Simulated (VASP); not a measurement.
ZnCd3Te4: relaxation of the atoms with PBE

Crystal: ZnCd3Te4.

```
Zn Cd Te
1.0
     6.63503    0.00000    0.00000
     0.00000    6.63503    0.00000
     0.00000    0.00000    6.63503
Zn Cd Te
1 3 4
Direct
  0.00000 0.00000 0.00000
  0.00000 0.50000 0.50000
  0.50000 0.00000 0.50000
  0.50000 0.50000 0.00000
  0.76033 0.76033 0.23967
  0.76033 0.23967 0.76033
  0.23967 0.76033 0.76033
  0.23967 0.23967 0.23967
```

* Program: VASP 6.6.1
* Task: relaxation of the atoms
* Functional: PBE
* Potentials or basis: VASP PAW PBE potentials, release 64 (Zn, Cd, Te)
* Cutoff: 450 eV
* k mesh: 4 × 4 × 4
* Occupations: gaussian, width 0.02 eV
* Spin: no spin polarisation
* Dipole correction: no
* Further INCAR settings: ALGO = Normal; EDIFF = 1e-07; IBRION = 2; EDIFFG = -0.01; NSW = 50

The energy gained by relaxing is 0.0 meV/atom, the ionic steps are 2 and the pressure after relaxing is -1.9 GPa. The largest force after relaxing is 0.009 eV/Å and the band gap on the k mesh is 0.48 eV.

Forces on the atoms (eV/Å):
```
Zn   0.000  0.000  0.000
Cd   0.000  0.000  0.000
Cd   0.000  0.000  0.000
Cd   0.000  0.000  0.000
Te  -0.005 -0.005  0.005
Te  -0.005  0.005 -0.005
Te   0.005 -0.005 -0.005
Te   0.005  0.005  0.005
```

Final structure:
```cif
data_structure
_symmetry_space_group_name_H-M 'P 1'
_symmetry_Int_Tables_number 1
_cell_length_a 6.6350
_cell_length_b 6.6350
_cell_length_c 6.6350
_cell_angle_alpha 90.000
_cell_angle_beta 90.000
_cell_angle_gamma 90.000
_cell_volume 292.10
loop_
_atom_site_label
_atom_site_type_symbol
_atom_site_fract_x
_atom_site_fract_y
_atom_site_fract_z
_atom_site_occupancy
Zn1 Zn 0.00000 0.00000 0.00000 1
Cd1 Cd 0.00000 0.50000 0.50000 1
Cd2 Cd 0.50000 0.00000 0.50000 1
Cd3 Cd 0.50000 0.50000 0.00000 1
Te1 Te 0.76027 0.76027 0.23973 1
Te2 Te 0.76027 0.23973 0.76027 1
Te3 Te 0.23973 0.76027 0.76027 1
Te4 Te 0.23973 0.23973 0.23973 1
```

Levels at points of the mesh, in eV from the valence-band top:
| k point | band 33 | band 34 | band 35 | band 36 | band 37 | band 38 | band 39 | band 40 |
| --- | --- | --- | --- | --- | --- | --- | --- | --- |
| (0.00, 0.00, 0.00) | -1.51 | 0.00 | 0.00 | 0.00 | 0.48 | 2.46 | 2.46 | 2.81 |
| (0.50, 0.00, 0.00) | -0.98 | -0.98 | -0.79 | -0.79 | 2.55 | 2.84 | 3.38 | 3.46 |
| (0.50, 0.50, 0.00) | -0.74 | -0.74 | -0.71 | -0.47 | 2.69 | 2.86 | 3.03 | 3.03 |
| (0.50, 0.50, 0.50) | -0.60 | -0.60 | -0.52 | -0.52 | 1.56 | 1.70 | 1.70 | 1.70 |

It took 2.2 min on 1 thread of Intel(R) Xeon(R) Platinum 8259CL CPU @ 2.50GHz (Skylake/Cascade Lake), with other jobs on the host, peak memory 0.39 GiB.

Caveat: semilocal functionals underestimate gaps, and a narrow one can read as zero; spin-orbit coupling is left out, which moves the levels of the heavy elements.
